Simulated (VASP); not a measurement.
Y:

```
CELL_PARAMETERS angstrom
3.64740 0.00000 0.00000
-1.82370 3.15874 0.00000
0.00000 0.00000 5.73060
ATOMIC_POSITIONS crystal
Y 0.33333 0.66667 0.25000
Y 0.66667 0.33333 0.75000
```

```yaml
Program: VASP 6.6.1
Task: relaxation of cell and atoms
Functional: PBEsol
Potentials_or_basis: VASP PAW PBE potentials, release 64 (Y_sv)
Cutoff: 600 eV
k_mesh: 8 × 8 × 5
Occupations: fermi-dirac, width 0.05 eV
Spin: no spin polarisation
```

At the start: pressure -2.1 GPa; volume 33.01 Å³/atom.

Question: Where does the relaxation end?

Answer: Over 5 steps the energy falls by 12.4 meV/atom and the volume is 31.25 Å³/atom (-5.3 %); space group P6_3/mmc (No. 194, to 0.1 Å) before and after.

Step by step:
| step | energy change (eV) | largest force (eV/Å) | pressure (GPa) | volume (Å³) |
| --- | --- | --- | --- | --- |
| 1 | 0.0000 | 0.0000 | -2.14 | 66.02 |
| 2 | -0.0241 | 0.0000 | 0.39 | 61.91 |
| 3 | -0.0248 | 0.0000 | 0.00 | 62.47 |
| 4 | -0.0248 | 0.0000 | 0.07 | 62.40 |
| 5 | -0.0248 | 0.0000 | 0.00 | 62.51 |

Final structure:
```
CELL_PARAMETERS angstrom
3.58753 0.00000 0.00000
-1.79377 3.10690 0.00000
0.00000 0.00000 5.60800
ATOMIC_POSITIONS crystal
Y 0.33333 0.66667 0.25000
Y 0.66667 0.33333 0.75000
```

Caveat: the PAW data sets were made with another functional, which shifts forces and pressure a little.

Run time: the PBEsol cell relaxation behind this (2 atoms in its input) took 4 min of wall time on one MPI rank of Intel Xeon Platinum 8375C (Ice Lake). Launch command: `mpirun -np 1 vasp_std > vasp.out`. The host was shared with other jobs.
